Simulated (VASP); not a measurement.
Write the native input for VASP 6.6.1 that does the following.

```yaml
Task: relaxation of cell and atoms
Functional: PBEsol
Potentials_or_basis: VASP PAW PBE potentials, release 64 (Fe, Si)
Cutoff: 600 eV
k_mesh: 16 × 16 × 8
Occupations: gaussian, width 0.1 eV
Spin: no spin polarisation
Target_pressure: 12 GPa
Dipole_correction: no
Further_INCAR_settings: ALGO = Normal; EDIFF = 1e-06; IBRION = 2; EDIFFG = -0.008; NSW = 70; ISIF = 3
```

The structure of FeSi2 lies in POSCAR:

```
FeSi2
1.0
    2.6246754206      0.0000000000      0.0000000000
    0.0000000000      2.6246754206      0.0000000000
    0.0000000000      0.0000000000      5.0217469703
Fe Si
1 2
Direct
    0.0000000000      0.0000000000      0.0000000000
    0.5000000000      0.5000000000      0.2725307759
    0.5000000000      0.5000000000      0.7274692241
```

These files were run (other wordings do the same):

INCAR

```
PREC = Accurate
ENCUT = 600
EDIFF = 1E-6
ISMEAR = 0
SIGMA = 0.1
LREAL = False
LASPH = True
NELM = 80
ALGO = Normal
ISIF = 3
LWAVE = False
LCHARG = False
GGA = PS
IBRION = 2
NSW = 70
EDIFFG = -0.008
PSTRESS = 120.0
```

KPOINTS

```
regular mesh
0
Gamma
  16 16 8
```

Potentials or basis: VASP PAW PBE potentials, release 64 (Fe, Si).

Run with:

```console
$ cat potpaw_PBE.64/Fe/POTCAR potpaw_PBE.64/Si/POTCAR > POTCAR
$ mpirun -np 1 vasp_std > vasp.out
```

It gave:

- Relaxed volume: 11.57 Å³/atom
- Relaxed cell: a = 2.623 Å, b = 2.623 Å, c = 5.043 Å, α = 90.00°, β = 90.00°, γ = 90.00°
- Space group after relaxing (to 0.1 Å): P4/mmm (No. 123)
- Energy change on relaxing (the run minimises the enthalpy): -3.5 meV/atom
- Ionic steps: 5
- Pressure after relaxing: 12.0 GPa
- Largest force after relaxing: 0.006 eV/Å
- Band gap on the k mesh: zero (bands 8 and 9 overlap by 0.50 eV)

Caveat: the cell is relaxed towards a set pressure, so the run minimises the enthalpy, not the energy; the PAW data sets were made with another functional, which shifts forces and pressure a little; the run has no spin polarisation.

It took 7.1 min on 1 thread of Intel Xeon 8259CL, on a shared host, peak memory 0.27 GiB.
